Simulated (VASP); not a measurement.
## Sb: relaxation of cell and atoms with PBE

Crystal: Sb.

```
Sb
1.0
     0.00000    2.41014    2.41014
     2.41014    0.00000    2.41014
     2.41014    2.41014    0.00000
Sb
1
Direct
  0.00000 0.00000 0.00000
```

This isn't the form of Sb at room conditions, which is rhombohedral.

```json
{
  "Program": "VASP 6.6.1",
  "Task": "relaxation of cell and atoms",
  "Functional": "PBE",
  "Potentials or basis": "VASP PAW PBE potentials, release 64 (Sb)",
  "Cutoff": "500 eV",
  "k mesh": "16 × 16 × 16",
  "Occupations": "fermi-dirac, width 0.08 eV",
  "Spin": "no spin polarisation",
  "Dipole correction": "no",
  "Further INCAR settings": "ALGO = Normal; EDIFF = 1e-07; IBRION = 2; EDIFFG = -0.005; NSW = 60; ISIF = 3"
}
```

```yaml
Relaxed_volume: 27.44 Å³/atom
Relaxed_cell: a = 3.386 Å, b = 3.386 Å, c = 3.386 Å, α = 60.00°, β = 60.00°, γ = 60.00°
Space_group_after_relaxing_to_0.1_Å: Fm-3m (No. 225)
Energy_gained_by_relaxing: 2.0 meV/atom
Ionic_steps: 3
Pressure_after_relaxing: 0.0 GPa
Band_gap_on_the_k_mesh: zero (an odd number of electrons rules out a gap without spin polarisation)
```

Step by step:
```csv
step,energy change (eV),largest force (eV/Å),pressure (GPa),volume (Å³)
1,0.0000,0.0000,-1.12,28.00
2,-0.0016,0.0000,0.50,27.21
3,-0.0020,0.0000,0.00,27.44
```

Final structure:
```
Sb
1.0
     0.00000    2.39397    2.39397
     2.39397    0.00000    2.39397
     2.39397    2.39397    0.00000
Sb
1
Direct
  0.00000 0.00000 0.00000
```

Levels at points of the mesh, in eV from the Fermi level:
```tsv
k point	band 1	band 2	band 3	band 4	band 5
(0.00, 0.00, 0.00)	-12.77	5.19	5.19	5.19	9.90
(0.50, 0.00, 0.00)	-9.12	-5.69	3.55	3.55	8.06
(0.50, 0.50, 0.00)	-7.55	-4.81	0.38	0.38	4.14
```

Wall time 38 s on 1 thread of Intel Xeon 8481C, with other jobs on the host, peak memory 0.17 GiB.

Caveat: spin-orbit coupling is left out, which moves the levels of the heavy elements; an odd number of electrons without spin polarisation forces a metal; a magnetic or distorted state may lie lower.
